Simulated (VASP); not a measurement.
# Nb16H (a cell with a defect) in VASP: single point with PBE

Aim: the single point of Nb16H (a cell with a defect) with PBE.

Everything below comes from runs of VASP 6.6.1. Logs are shortened: lines on timing, memory, paths and dates and some standing lists are left out, and cuts for length are marked.

## 1. The cell of the first run

The cell holds a defect, 17 atoms: a = 6.617 Å, b = 6.617 Å, c = 6.617 Å, α = 90.00°, β = 90.00°, γ = 90.00°.

## 2. Single point, PBE

The input, INCAR:

```
SYSTEM = Nb16H
ALGO = Normal
EDIFF = 1E-7
ENCUT = 520
GGA = PE
ISIF = 2
ISMEAR = 1
LASPH = .True.
LCHARG = .True.
LELF = .True.
LREAL = Auto
LVHAR = .True.
LWAVE = .False.
NBANDS = 118
NELM = 60
PREC = Accurate
SIGMA = 0.1
```

The input, KPOINTS:

```
k-points
0
Gamma
  3 3 3
  0 0 0
```

The input, POSCAR:

```
Nb16H
1.0
    6.6171497900      0.0000000000      0.0000000000
    0.0000000000      6.6171497900      0.0000000000
    0.0000000000      0.0000000000      6.6171497900
Nb H
16 1
Direct
   -0.0001168177     -0.0021303734     -0.0000176813
    0.2500594746      0.2445392732      0.2439842003
   -0.0009547917      0.0000158679      0.4999985046
    0.2500998243      0.2446642514      0.7559741216
    0.0000129965      0.4986733117      0.0000755612
    0.2501315600      0.7504318563      0.2488137721
   -0.0058689921      0.5059287014      0.4999965401
    0.2500683909      0.7504510488      0.7511613244
    0.5003129905     -0.0021633181     -0.0000074050
    0.7500130959      0.2518983328      0.2499749972
    0.5011920699      0.0001326855      0.5000603137
    0.7501475949      0.2518764200      0.7500406002
    0.5002282108      0.4986152807     -0.0000457901
    0.7501005958      0.7527323936      0.2498131450
    0.5060403809      0.5060267798      0.4999714537
    0.7501200906      0.7526373375      0.7501944429
    0.2500949884      0.3753230740      0.4999649555
```

Potentials or basis: VASP PAW PBE potentials, release 64 (Nb_sv, H).

The run is started by

```sh
$ cat potpaw_PBE.64/Nb_sv/POTCAR potpaw_PBE.64/H/POTCAR > POTCAR
$ mpirun -np 1 vasp_std > vasp.out
```

OUTCAR:

```text
SYSTEM = Nb16H
   EDIFF = 1E-7
   ENCUT = 520
   GGA = PE
   ISIF = 2
   ISMEAR = 1
   LASPH = .True.
   LREAL = Auto
   NELM = 60
   PREC = Accurate

 ion  position               nearest neighbor table
   1  1.000  0.998  1.000-   2 2.83   4 2.83  14 2.85  16 2.85   8 2.85   6 2.85  12 2.88  10 2.88

   2  0.250  0.245  0.244-  17 1.90   1 2.83   9 2.83   5 2.86  13 2.86   3 2.87  11 2.87   7 2.95
                            15 2.96
   3  0.999  0.000  0.500-  14 2.85  16 2.85  12 2.87  10 2.87   2 2.87   8 2.87   4 2.87   6 2.87

   4  0.250  0.245  0.756-  17 1.90   1 2.83   9 2.83  13 2.86   5 2.86  11 2.87   3 2.87   7 2.95
                            15 2.95
   5  0.000  0.499  0.000-  10 2.85  12 2.85   2 2.86   4 2.86   6 2.87   8 2.87  14 2.88  16 2.88

   6  0.250  0.750  0.249-   9 2.85   1 2.85   5 2.87  13 2.87  15 2.87   7 2.87   3 2.87  11 2.87

   7  0.994  0.506  0.500-  17 1.90  16 2.83  14 2.83  12 2.86  10 2.86   8 2.87   6 2.87   4 2.95
                             2 2.95
   8  0.250  0.750  0.751-   1 2.85   9 2.85   5 2.87  13 2.87  15 2.87   3 2.87   7 2.87  11 2.87

   9  0.500  0.998  1.000-   2 2.83   4 2.83  14 2.85  16 2.85   6 2.85   8 2.85  10 2.88  12 2.88

  10  0.750  0.252  0.250-  13 2.85   5 2.85  15 2.86   7 2.86  11 2.87   3 2.87   9 2.88   1 2.88

  11  0.501  0.000  0.500-  14 2.85  16 2.85  10 2.87  12 2.87   4 2.87   2 2.87   8 2.87   6 2.87

  12  0.750  0.252  0.750-  13 2.85   5 2.85   7 2.86  15 2.86  11 2.87   3 2.87   1 2.88   9 2.88

  13  0.500  0.499  1.000-  10 2.85  12 2.85   4 2.86   2 2.86   6 2.87   8 2.87  16 2.88  14 2.88

  14  0.750  0.753  0.250-  15 2.83   7 2.83   9 2.85   1 2.85   3 2.85  11 2.85   5 2.88  13 2.88

  15  0.506  0.506  0.500-  17 1.90  16 2.83  14 2.83  10 2.86  12 2.86   6 2.87   8 2.87   4 2.95
                             2 2.96
  16  0.750  0.753  0.750-  15 2.83   7 2.83   1 2.85   9 2.85   3 2.85  11 2.85  13 2.88   5 2.88

  17  0.250  0.375  0.500-   7 1.90  15 1.90   4 1.90   2 1.90

  LATTYP: Found a simple cubic cell.
 ALAT       =     6.6171497900

  Lattice vectors:

 A1 = (   6.6171497900,   0.0000000000,   0.0000000000)
 A2 = (   0.0000000000,   6.6171497900,   0.0000000000)
 A3 = (   0.0000000000,   0.0000000000,   6.6171497900)

Analysis of symmetry for initial positions (statically):
=====================================================================
 Subroutine PRICEL returns:
 Original cell was already a primitive cell.

 Routine SETGRP: Setting up the symmetry group for a
 simple cubic supercell.

 Subroutine GETGRP returns: Found  1 space group operations
 (whereof  1 operations were pure point group operations)
 out of a pool of 48 trial point group operations.

The static configuration has the point symmetry C_1 .

Analysis of symmetry for dynamics (positions and initial velocities):
=====================================================================
 Subroutine PRICEL returns:
 Original cell was already a primitive cell.

 Routine SETGRP: Setting up the symmetry group for a
 simple cubic supercell.

 Subroutine GETGRP returns: Found  1 space group operations
 (whereof  1 operations were pure point group operations)
 out of a pool of 48 trial point group operations.

The dynamic configuration has the point symmetry C_1 .

 Subroutine INISYM returns: Found  1 space group operations
 (whereof  1 operations are pure point group operations),
 and found     1 'primitive' translations

----------------------------------------------------------------------------------------

                                     Primitive cell

  volume of cell :     289.7430

  direct lattice vectors                    reciprocal lattice vectors
     6.617149790  0.000000000  0.000000000     0.151122467  0.000000000  0.000000000
     0.000000000  6.617149790  0.000000000     0.000000000  0.151122467  0.000000000
     0.000000000  0.000000000  6.617149790     0.000000000  0.000000000  0.151122467

  length of vectors
     6.617149790  6.617149790  6.617149790     0.151122467  0.151122467  0.151122467

  position of ions in fractional coordinates (direct lattice)
     0.999883182  0.997869627  0.999982319
     0.250059475  0.244539273  0.243984200
     0.999045208  0.000015868  0.499998505
     0.250099824  0.244664251  0.755974122
     0.000012996  0.498673312  0.000075561
     0.250131560  0.750431856  0.248813772
[... 9 lines left out ...]
     0.750120091  0.752637337  0.750194443
     0.250094988  0.375323074  0.499964955

  ion indices of the primitive-cell ions
   primitive index   ion index
                 1           1
                 2           2
                 3           3
                 4           4
                 5           5
                 6           6
[... 9 lines left out ...]
                16          16
                17          17

----------------------------------------------------------------------------------------

 KPOINTS: k-points

Automatic generation of k-mesh.
 Grid dimensions read from file:
 generate k-points for:    3    3    3

 Generating k-lattice:

  Cartesian coordinates                     Fractional coordinates (reciprocal lattice)
     0.050374156  0.000000000  0.000000000     0.333333333  0.000000000  0.000000000
     0.000000000  0.050374156  0.000000000     0.000000000  0.333333333  0.000000000
     0.000000000  0.000000000  0.050374156     0.000000000  0.000000000  0.333333333

  Length of vectors
     0.050374156  0.050374156  0.050374156

  Shift w.r.t. Gamma in fractional coordinates (k-lattice)
     0.000000000  0.000000000  0.000000000

 Subroutine IBZKPT returns following result:
 ===========================================

 Found     14 irreducible k-points:

 Following reciprocal coordinates:
            Coordinates               Weight
  0.000000  0.000000  0.000000      1.000000
  0.333333  0.000000  0.000000      2.000000
  0.000000  0.333333  0.000000      2.000000
  0.000000  0.000000  0.333333      2.000000
  0.333333  0.333333  0.000000      2.000000
  0.000000  0.333333  0.333333      2.000000
  0.333333  0.000000  0.333333      2.000000
 -0.333333  0.333333  0.000000      2.000000
 -0.333333  0.000000  0.333333      2.000000
  0.000000 -0.333333  0.333333      2.000000
  0.333333  0.333333  0.333333      2.000000
 -0.333333  0.333333  0.333333      2.000000
 -0.333333 -0.333333  0.333333      2.000000
  0.333333 -0.333333  0.333333      2.000000
   k-points           NKPTS =     14   k-points in BZ     NKDIM =     14   number of bands    NBANDS=    118
   number of dos      NEDOS =    301   number of ions     NIONS =     17
   total plane-waves  NPLWV = 125000
   dimension x,y,z NGX =    50 NGY =   50 NGZ =   50
   dimension x,y,z NGXF=   100 NGYF=  100 NGZF=  100
   ions per type =              16   1
   NGX,Y,Z   is equivalent  to a cutoff of  12.56, 12.56, 12.56 a.u.
   NGXF,Y,Z  is equivalent  to a cutoff of  25.12, 25.12, 25.12 a.u.
 SYSTEM =  Nb16H
   PREC   = accura    normal or accurate (medium, high low for compatibility)
   ISTART =      0    job   : 0-new  1-cont  2-samecut
   ICHARG =      2    charge: 1-file 2-atom 10-const
   ISPIN  =      1    spin polarized calculation?
   LNONCOLLINEAR =      F non collinear calculations
   LSORBIT =      F    spin-orbit coupling
   LASPH  =      T    aspherical Exc in radial PAW
   ENCUT  =  520.0 eV  38.22 Ry    6.18 a.u.  12.30 12.30 12.30*2*pi/ulx,y,z
   NELM   =     60;   NELMIN=  2; NELMDL= -5     # of ELM steps
   EDIFF  = 0.1E-06   stopping-criterion for ELM
   LREAL  =      T    real-space projection
   EDIFFG = 0.1E-05   stopping-criterion for IOM
   NSW    =      0    number of steps for IOM
   IBRION =     -1    ionic relax: 0-MD 1-quasi-New 2-CG
   NFREE  =      0    steps in history (QN), initial steepest desc. (CG)
   ISIF   =      2    stress and relaxation
   ISYM   =      2    0-nonsym 1-usesym 2-fastsym
   POTIM  = 0.5000    time-step for ionic-motion
   TEBEG  =    0.0;   TEEND  =   0.0 temperature during run
   PSTRESS=    0.0 pullay stress
   NELECT =     209.0000    total number of electrons
   NUPDOWN=      -1.0000    fix difference up-down
   EMIN   =  10.00;   EMAX   =-10.00  energy-range for DOS
   EFERMI =   0.00;   METHOD = LEGACY
   ISMEAR =     1;   SIGMA  =   0.10  broadening in eV -4-tet -1-fermi 0-gaus
   EFERMI_NEDOS =   21; number of points for ismear=-14 and -15
   IALGO  =     38    algorithm
   IMIX   =      4    mixing-type and parameters
     AMIX     =   0.40;   BMIX     =  1.00
     AMIX_MAG =   1.60;   BMIX_MAG =  1.00
  volume/ion in A,a.u.               =      17.04       115.02
  Fermi-wavevector in a.u.,A,eV,Ry     =   1.468203  2.774500 29.328972  2.155619
  Thomas-Fermi vector in A             =   2.583728
   LORBIT       =      0    0 simple, 1 ext, 2 COOP (PROOUT), +10 PAW based schemes
   GGA     = PE    functional components
   LHFCALC =     F    Hartree Fock is set to
   AEXX    =    0.0000 exact exchange contribution
   IVDW    =     0    specifies the selected vdW correction
   LEPSILON=     F    determine dielectric tensor
   LRPA    =     F    only Hartree local field effects (RPA)
 non-spin polarized calculation
 Methfessel and Paxton  Order N= 1 SIGMA  =   0.10
  energy-cutoff  :      520.00
  volume of cell :      289.74
 maximum number of plane-waves:      7814
 NGX is ok and might be reduce to    50

 number of electron     209.0000015 magnetization

 Free energy of the ion-electron system (eV)
  ---------------------------------------------------
  ext. energy  EPLUGINS =         0.00000000
  ---------------------------------------------------
  free energy    TOTEN  =      -167.49284364 eV

  energy without entropy =     -167.50850115  energy(sigma->0) =     -167.49806281

 E-fermi :  11.1229     XC(G=0): -12.5020

 val. band max:       11.1108327244   @ k =   0.0000   0.3333   0.0000
 cond. band min:      11.1695962583   @ k =   0.0000   0.3333   0.3333
 fundamental gap:      0.0587635339
 Fermi energy:        11.1228964862

 k-point     1 :       0.0000    0.0000    0.0000
  band No.  band energies     occupation
      1     -43.1974      2.00000
      2     -43.0200      2.00000
      3     -43.0074      2.00000
      4     -43.0073      2.00000
      5     -42.9855      2.00000
      6     -42.9672      2.00000
[... 108 lines left out ...]
    115      13.4005      0.00000
    116      13.4039      0.00000

 k-point     2 :       0.3333    0.0000    0.0000
  band No.  band energies     occupation
      1     -43.1672      2.00000
      2     -43.0861      2.00000
      3     -43.0066      2.00000
      4     -43.0063      2.00000
      5     -42.9878      2.00000
      6     -42.9763      2.00000
[... 1420 lines left out ...]
 k-point    14 :       0.3333   -0.3333    0.3333
  band No.  band energies     occupation
      1     -43.1178      2.00000
      2     -43.0663      2.00000
      3     -43.0507      2.00000
      4     -43.0452      2.00000
      5     -43.0130      2.00000
      6     -43.0038      2.00000
[... 108 lines left out ...]
    115      13.5432      0.00000
    116      13.5757      0.00000
 [bands above 116 left out]

------------------------ aborting loop because EDIFF is reached ----------------------------------------

  FORCE on cell =-STRESS in cart. coord.  units (eV):
  Direction    XX          YY          ZZ          XY          YZ          ZX
  --------------------------------------------------------------------------------------
  -------------------------------------------------------------------------------------
  Total        1.3983429      0.9403436      1.3909456      0.0011270     -0.0002436     -0.0001675
  in kB        7.7323475      5.1997715      7.6914431      0.0062317     -0.0013471     -0.0009260
  external PRESSURE =       6.8745207 kB  Pullay stress =       0.0000000 kB

 VOLUME and BASIS-vectors are now :
 -----------------------------------------------------------------------------
  energy-cutoff  :      520.00
  volume of cell :      289.74
      direct lattice vectors                 reciprocal lattice vectors
     6.617149790  0.000000000  0.000000000     0.151122467  0.000000000  0.000000000
     0.000000000  6.617149790  0.000000000     0.000000000  0.151122467  0.000000000
     0.000000000  0.000000000  6.617149790     0.000000000  0.000000000  0.151122467

 POSITION                                       TOTAL-FORCE (eV/Angst)
 -----------------------------------------------------------------------------------
      6.61638      6.60305      6.61703         0.011069     -0.006408      0.001904
      1.65468      1.61815      1.61448         0.002423      0.006265      0.007305
      6.61083      0.00011      3.30856         0.005342      0.013698      0.000786
      1.65495      1.61898      5.00239         0.000317     -0.002520     -0.003754
      0.00009      3.29980      0.00050         0.003468     -0.009476     -0.005593
      1.65516      4.96572      1.64644        -0.002119     -0.006476      0.012848
[... 9 lines left out ...]
      4.96366      4.98031      4.96415         0.000131      0.007427     -0.008899
      1.65492      2.48357      3.30834         0.000746     -0.002175     -0.000973
 -----------------------------------------------------------------------------------
    total drift:                                0.000631     -0.000398     -0.000203

  FREE ENERGIE OF THE ION-ELECTRON SYSTEM (eV)
  ---------------------------------------------------
  free  energy   TOTEN  =      -167.4928436431 eV

  energy  without entropy=     -167.5085011490  energy(sigma->0) =     -167.49806281
```

Run time: 35 min. Hardware: 1 thread of Intel Xeon Platinum 8259CL at 2.50GHz (Skylake/Cascade Lake), shared host; peak memory 0.52 GiB.

What came out:

| Quantity | Value |
| --- | --- |
| Free energy | -167.4928 eV |
| Pressure | 0.7 GPa |
| Largest force | 0.015 eV/Å |
| Band gap on the k mesh | zero (an odd number of electrons rules out a gap without spin polarisation) |

Forces in eV/Å, atoms in the order of the input:
```
Nb   0.011 -0.006  0.002
Nb   0.002  0.006  0.007
Nb   0.005  0.014  0.001
Nb   0.000 -0.003 -0.004
Nb   0.003 -0.009 -0.006
Nb  -0.002 -0.006  0.013
Nb   0.000  0.001  0.000
Nb   0.004 -0.008 -0.012
Nb  -0.011 -0.002 -0.001
Nb   0.006  0.005  0.001
Nb  -0.009  0.006 -0.005
Nb  -0.003  0.008 -0.001
Nb  -0.008 -0.003  0.003
Nb  -0.001  0.000  0.010
Nb   0.000 -0.006  0.001
Nb   0.000  0.007 -0.009
H    0.001 -0.002 -0.001
```

The gap in the log of VASP goes by the Fermi energy; the results here count the filled bands.